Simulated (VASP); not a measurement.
# Sr2AlO (P4_2/nmc) in VASP: single point with PBE

Aim: the single point of Sr2AlO with PBE.

All numbers are computed with VASP 6.6.1; they aren't measurements. Logs are shortened: lines on timing, memory, paths and dates and some standing lists are left out, and cuts for length are marked.

### 1 The cell of the first run

It takes space group P4_2/nmc (No. 137, tetragonal). Conventional cell: a = 5.497 Å, b = 5.497 Å, c = 6.921 Å, α = 90.00°, β = 90.00°, γ = 90.00°. Within 4.1 Å of Sr (site symmetry 2mm) lie 4 Al at 3.15 to 3.35 Å and 4 O at 3.15 to 3.35 Å and 6 Sr at 3.46 to 3.91 Å. Within 4.1 Å of Al (site symmetry -4m2) lie 8 Sr at 3.15 to 3.35 Å and 6 O at 3.46 to 3.89 Å. O (site symmetry -4m2) has 8 Sr at 3.15 to 3.35 Å and 6 Al at 3.46 to 3.89 Å within 4.1 Å.

The cell was generated, and may not be a known phase.

### 2 Single point, PBE

INCAR

```
  PREC = Accurate
  ENCUT = 600
  EDIFF = 1E-6
  ISMEAR = 0
  SIGMA = 0.2
  LREAL = False
  LASPH = True
  NELM = 120
  ALGO = Normal
  ISIF = 2
  LWAVE = False
  LCHARG = False
  GGA = PE
  NBANDS = 39
  GGA_COMPAT = False
```

KPOINTS

```
Automatic mesh
0
Gamma
  3 3 3
```

POSCAR

```
Sr2AlO
1.0
    5.4967649801      0.0000000000      0.0000000000
    0.0000000000      5.4967649801      0.0000000000
    0.0000000000      0.0000000000      6.9207071502
Sr Al O
4 2 2
Direct
    0.0000000000      0.5000000000      0.7225204081
    0.0000000000      0.5000000000      0.2225204081
    0.5000000000      0.0000000000      0.7774795919
    0.5000000000      0.0000000000      0.2774795919
    0.0000000000      0.0000000000      0.5000000000
    0.5000000000      0.5000000000      0.0000000000
    0.0000000000      0.0000000000      0.0000000000
    0.5000000000      0.5000000000      0.5000000000
```

Potentials or basis: VASP PAW PBE potentials, release 64 (Sr_sv, Al, O).

Launch:

```sh
> cat potpaw_PBE.64/Sr_sv/POTCAR potpaw_PBE.64/Al/POTCAR potpaw_PBE.64/O/POTCAR > POTCAR
> mpirun -np 1 vasp_std > vasp.out
```

OUTCAR:

```text
PREC = Accurate
   ENCUT = 600
   EDIFF = 1E-6
   ISMEAR = 0
   LREAL = False
   LASPH = True
   NELM = 120
   ISIF = 2
   GGA = PE

 ion  position               nearest neighbor table
   1  0.000  0.500  0.723-   5 3.15   8 3.15   5 3.15   8 3.15   7 3.35   7 3.35   6 3.35   6 3.35
                             2 3.46   2 3.46   3 3.91   3 3.91   3 3.91   3 3.91   4 4.96   4 4.96
   2  0.000  0.500  0.223-   6 3.15   7 3.15   7 3.15   6 3.15   5 3.35   5 3.35   8 3.35   8 3.35
                             1 3.46   1 3.46   4 3.91   4 3.91   4 3.91   4 3.91   3 4.96   3 4.96
   3  0.500  0.000  0.777-   6 3.15   7 3.15   6 3.15   7 3.15   5 3.35   8 3.35   5 3.35   8 3.35
                             4 3.46   4 3.46   1 3.91   1 3.91   1 3.91   1 3.91   2 4.96   2 4.96
   4  0.500  0.000  0.277-   5 3.15   8 3.15   8 3.15   5 3.15   6 3.35   7 3.35   6 3.35   7 3.35
                             3 3.46   3 3.46   2 3.91   2 3.91   2 3.91   2 3.91   1 4.96   1 4.96
   5  0.000  0.000  0.500-   1 3.15   4 3.15   1 3.15   4 3.15   3 3.35   2 3.35   3 3.35   2 3.35

   6  0.500  0.500  0.000-   2 3.15   3 3.15   3 3.15   2 3.15   1 3.35   4 3.35   1 3.35   4 3.35

   7  0.000  0.000  0.000-   2 3.15   3 3.15   2 3.15   3 3.15   1 3.35   1 3.35   4 3.35   4 3.35

   8  0.500  0.500  0.500-   1 3.15   4 3.15   4 3.15   1 3.15   3 3.35   3 3.35   2 3.35   2 3.35

  LATTYP: Found a simple tetragonal cell.
 ALAT       =     5.4967649801
 C/A-ratio  =     1.2590509464

  Lattice vectors:

 A1 = (   5.4967649801,   0.0000000000,   0.0000000000)
 A2 = (   0.0000000000,   5.4967649801,   0.0000000000)
 A3 = (   0.0000000000,   0.0000000000,   6.9207071502)

Analysis of symmetry for initial positions (statically):
=====================================================================
 Subroutine PRICEL returns:
 Original cell was already a primitive cell.

 Routine SETGRP: Setting up the symmetry group for a
 simple tetragonal supercell.

 Subroutine GETGRP returns: Found 16 space group operations
 (whereof  8 operations were pure point group operations)
 out of a pool of 16 trial point group operations.

The static configuration has the point symmetry D_2d.
 The point group associated with its full space group is D_4h.

Analysis of symmetry for dynamics (positions and initial velocities):
=====================================================================
 Subroutine PRICEL returns:
 Original cell was already a primitive cell.

 Routine SETGRP: Setting up the symmetry group for a
 simple tetragonal supercell.

 Subroutine GETGRP returns: Found 16 space group operations
 (whereof  8 operations were pure point group operations)
 out of a pool of 16 trial point group operations.

The dynamic configuration has the point symmetry D_2d.
 The point group associated with its full space group is D_4h.

 Subroutine INISYM returns: Found 16 space group operations
 (whereof  8 operations are pure point group operations),
 and found     1 'primitive' translations

----------------------------------------------------------------------------------------

                                     Primitive cell

  volume of cell :     209.1052

  direct lattice vectors                    reciprocal lattice vectors
     5.496764980  0.000000000  0.000000000     0.181925188  0.000000000  0.000000000
     0.000000000  5.496764980  0.000000000     0.000000000  0.181925188  0.000000000
     0.000000000  0.000000000  6.920707150     0.000000000  0.000000000  0.144493905

  length of vectors
     5.496764980  5.496764980  6.920707150     0.181925188  0.181925188  0.144493905

  position of ions in fractional coordinates (direct lattice)
     0.000000000  0.500000000  0.722520408
     0.000000000  0.500000000  0.222520408
     0.500000000  0.000000000  0.777479592
     0.500000000  0.000000000  0.277479592
     0.000000000  0.000000000  0.500000000
     0.500000000  0.500000000  0.000000000
     0.000000000  0.000000000  0.000000000
     0.500000000  0.500000000  0.500000000

  ion indices of the primitive-cell ions
   primitive index   ion index
                 1           1
                 2           2
                 3           3
                 4           4
                 5           5
                 6           6
                 7           7
                 8           8

----------------------------------------------------------------------------------------

 KPOINTS: Automatic mesh

Automatic generation of k-mesh.
 Grid dimensions read from file:
 generate k-points for:    3    3    3

 Generating k-lattice:

  Cartesian coordinates                     Fractional coordinates (reciprocal lattice)
     0.060641729  0.000000000  0.000000000     0.333333333  0.000000000  0.000000000
     0.000000000  0.060641729  0.000000000     0.000000000  0.333333333  0.000000000
     0.000000000  0.000000000  0.048164635     0.000000000  0.000000000  0.333333333

  Length of vectors
     0.060641729  0.060641729  0.048164635

  Shift w.r.t. Gamma in fractional coordinates (k-lattice)
     0.000000000  0.000000000  0.000000000

 Subroutine IBZKPT returns following result:
 ===========================================

 Found      6 irreducible k-points:

 Following reciprocal coordinates:
            Coordinates               Weight
  0.000000  0.000000  0.000000      1.000000
  0.333333  0.000000  0.000000      4.000000
  0.333333  0.333333  0.000000      4.000000
  0.000000  0.000000  0.333333      2.000000
  0.333333  0.000000  0.333333      8.000000
  0.333333  0.333333  0.333333      8.000000
   k-points           NKPTS =      6   k-points in BZ     NKDIM =      6   number of bands    NBANDS=     39
   number of dos      NEDOS =    301   number of ions     NIONS =      8
   total plane-waves  NPLWV = 129024
   dimension x,y,z NGX =    48 NGY =   48 NGZ =   56
   dimension x,y,z NGXF=    96 NGYF=   96 NGZF=  112
   ions per type =               4   2   2
   NGX,Y,Z   is equivalent  to a cutoff of  14.52, 14.52, 13.45 a.u.
   NGXF,Y,Z  is equivalent  to a cutoff of  29.03, 29.03, 26.90 a.u.
 SYSTEM =  unknown system
   PREC   = accura    normal or accurate (medium, high low for compatibility)
   ISTART =      0    job   : 0-new  1-cont  2-samecut
   ICHARG =      2    charge: 1-file 2-atom 10-const
   ISPIN  =      1    spin polarized calculation?
   LNONCOLLINEAR =      F non collinear calculations
   LSORBIT =      F    spin-orbit coupling
   LASPH  =      T    aspherical Exc in radial PAW
   ENCUT  =  600.0 eV  44.10 Ry    6.64 a.u.  10.98 10.98 13.82*2*pi/ulx,y,z
   NELM   =    120;   NELMIN=  2; NELMDL= -5     # of ELM steps
   EDIFF  = 0.1E-05   stopping-criterion for ELM
   LREAL  =      F    real-space projection
   EDIFFG = 0.1E-04   stopping-criterion for IOM
   NSW    =      0    number of steps for IOM
   IBRION =     -1    ionic relax: 0-MD 1-quasi-New 2-CG
   NFREE  =      0    steps in history (QN), initial steepest desc. (CG)
   ISIF   =      2    stress and relaxation
   ISYM   =      2    0-nonsym 1-usesym 2-fastsym
   POTIM  = 0.5000    time-step for ionic-motion
   TEBEG  =    0.0;   TEEND  =   0.0 temperature during run
   PSTRESS=    0.0 pullay stress
   NELECT =      58.0000    total number of electrons
   NUPDOWN=      -1.0000    fix difference up-down
   EMIN   =  10.00;   EMAX   =-10.00  energy-range for DOS
   EFERMI =   0.00;   METHOD = LEGACY
   ISMEAR =     0;   SIGMA  =   0.20  broadening in eV -4-tet -1-fermi 0-gaus
   EFERMI_NEDOS =   21; number of points for ismear=-14 and -15
   IALGO  =     38    algorithm
   IMIX   =      4    mixing-type and parameters
     AMIX     =   0.40;   BMIX     =  1.00
     AMIX_MAG =   1.60;   BMIX_MAG =  1.00
  volume/ion in A,a.u.               =      26.14       176.39
  Fermi-wavevector in a.u.,A,eV,Ry     =   1.067651  2.017567 15.508985  1.139878
  Thomas-Fermi vector in A             =   2.203274
   LORBIT       =      0    0 simple, 1 ext, 2 COOP (PROOUT), +10 PAW based schemes
   GGA     = PE    functional components
   LHFCALC =     F    Hartree Fock is set to
   AEXX    =    0.0000 exact exchange contribution
   IVDW    =     0    specifies the selected vdW correction
   LEPSILON=     F    determine dielectric tensor
   LRPA    =     F    only Hartree local field effects (RPA)
 non-spin polarized calculation
 Gauss-broadening in eV      SIGMA  =   0.20
  energy-cutoff  :      600.00
  volume of cell :      209.11
 maximum number of plane-waves:      6992
 NGX is ok and might be reduce to    48

 number of electron      57.9999996 magnetization

 Free energy of the ion-electron system (eV)
  ---------------------------------------------------
  ext. energy  EPLUGINS =         0.00000000
  ---------------------------------------------------
  free energy    TOTEN  =       -26.53226613 eV

  energy without entropy =      -26.35385879  energy(sigma->0) =      -26.44306246

 E-fermi :   2.9057     XC(G=0):  -8.8736

 val. band max:        2.8522716813   @ k =   0.3333   0.3333   0.3333
 cond. band min:       2.9766342441   @ k =   0.3333   0.3333   0.3333
 fundamental gap:      0.1243625628
 Fermi energy:         2.9057401963

 k-point     1 :       0.0000    0.0000    0.0000
  band No.  band energies     occupation
      1     -32.7649      2.00000
      2     -32.7321      2.00000
      3     -32.6983      2.00000
      4     -32.6686      2.00000
      5     -15.2630      2.00000
      6     -15.1412      2.00000
[... 31 lines left out ...]
     38       7.0275      0.00000
     39       7.2342      0.00000

 k-point     2 :       0.3333    0.0000    0.0000
  band No.  band energies     occupation
      1     -32.7566      2.00000
      2     -32.7402      2.00000
      3     -32.6908      2.00000
      4     -32.6760      2.00000
      5     -15.2274      2.00000
      6     -15.1653      2.00000
[... 31 lines left out ...]
     38       6.2626      0.00000
     39       6.3948      0.00000

 k-point     3 :       0.3333    0.3333    0.0000
  band No.  band energies     occupation
      1     -32.7523      2.00000
      2     -32.7441      2.00000
      3     -32.6870      2.00000
      4     -32.6796      2.00000
      5     -15.2037      2.00000
      6     -15.1720      2.00000
[... 31 lines left out ...]
     38       5.1825      0.00000
     39       6.1408      0.00000

 k-point     4 :       0.0000    0.0000    0.3333
  band No.  band energies     occupation
      1     -32.7484      2.00000
      2     -32.7163      2.00000
      3     -32.7151      2.00000
      4     -32.6846      2.00000
      5     -15.0861      2.00000
      6     -14.9791      2.00000
[... 31 lines left out ...]
     38       6.7681      0.00000
     39       7.0831      0.00000

 k-point     5 :       0.3333    0.0000    0.3333
  band No.  band energies     occupation
      1     -32.7403      2.00000
      2     -32.7242      2.00000
      3     -32.7074      2.00000
      4     -32.6921      2.00000
      5     -15.0565      2.00000
      6     -15.0014      2.00000
[... 31 lines left out ...]
     38       6.1064      0.00000
     39       6.5895      0.00000

 k-point     6 :       0.3333    0.3333    0.3333
  band No.  band energies     occupation
      1     -32.7361      2.00000
      2     -32.7281      2.00000
      3     -32.7035      2.00000
      4     -32.6959      2.00000
      5     -15.0360      2.00000
      6     -15.0067      2.00000
[... 31 lines left out ...]
     38       5.6180      0.00000
     39       6.3410      0.00000

------------------------ aborting loop because EDIFF is reached ----------------------------------------

  FORCE on cell =-STRESS in cart. coord.  units (eV):
  Direction    XX          YY          ZZ          XY          YZ          ZX
  --------------------------------------------------------------------------------------
  -------------------------------------------------------------------------------------
  Total       -0.1509392     -0.1509392      0.5481506      0.0000000      0.0000000     -0.0000000
  in kB       -1.1565057     -1.1565057      4.1999648      0.0000000      0.0000000     -0.0000000
  external PRESSURE =       0.6289845 kB  Pullay stress =       0.0000000 kB

 VOLUME and BASIS-vectors are now :
 -----------------------------------------------------------------------------
  energy-cutoff  :      600.00
  volume of cell :      209.11
      direct lattice vectors                 reciprocal lattice vectors
     5.496764980  0.000000000  0.000000000     0.181925188  0.000000000  0.000000000
     0.000000000  5.496764980  0.000000000     0.000000000  0.181925188  0.000000000
     0.000000000  0.000000000  6.920707150     0.000000000  0.000000000  0.144493905

 POSITION                                       TOTAL-FORCE (eV/Angst)
 -----------------------------------------------------------------------------------
      0.00000      2.74838      5.00035        -0.000000      0.000000     -0.001306
      0.00000      2.74838      1.54000        -0.000000     -0.000000     -0.001306
      2.74838      0.00000      5.38071         0.000000     -0.000000      0.001306
      2.74838      0.00000      1.92035         0.000000     -0.000000      0.001306
      0.00000      0.00000      3.46035        -0.000000     -0.000000      0.000000
      2.74838      2.74838      0.00000        -0.000000      0.000000      0.000000
      0.00000      0.00000      0.00000        -0.000000     -0.000000      0.000000
      2.74838      2.74838      3.46035         0.000000     -0.000000      0.000000
 -----------------------------------------------------------------------------------
    total drift:                                0.000000      0.000000     -0.000000

  FREE ENERGIE OF THE ION-ELECTRON SYSTEM (eV)
  ---------------------------------------------------
  free  energy   TOTEN  =       -26.5322661282 eV

  energy  without entropy=      -26.3538587882  energy(sigma->0) =      -26.44306246
```

Run time: 86 s. Hardware: 1 thread of Intel Xeon 8481C, shared host; peak memory 0.37 GiB.

What came out:

* Free energy: -26.5323 eV
* Pressure: 0.1 GPa
* Band gap on the k mesh: zero (bands 29 and 30 overlap by 0.50 eV)

Caveat: the k points lie up to 0.38 Å⁻¹ apart, too coarse for converged energies and pressures of a metal.

The gap in the log of VASP goes by the Fermi energy; the results here count the filled bands.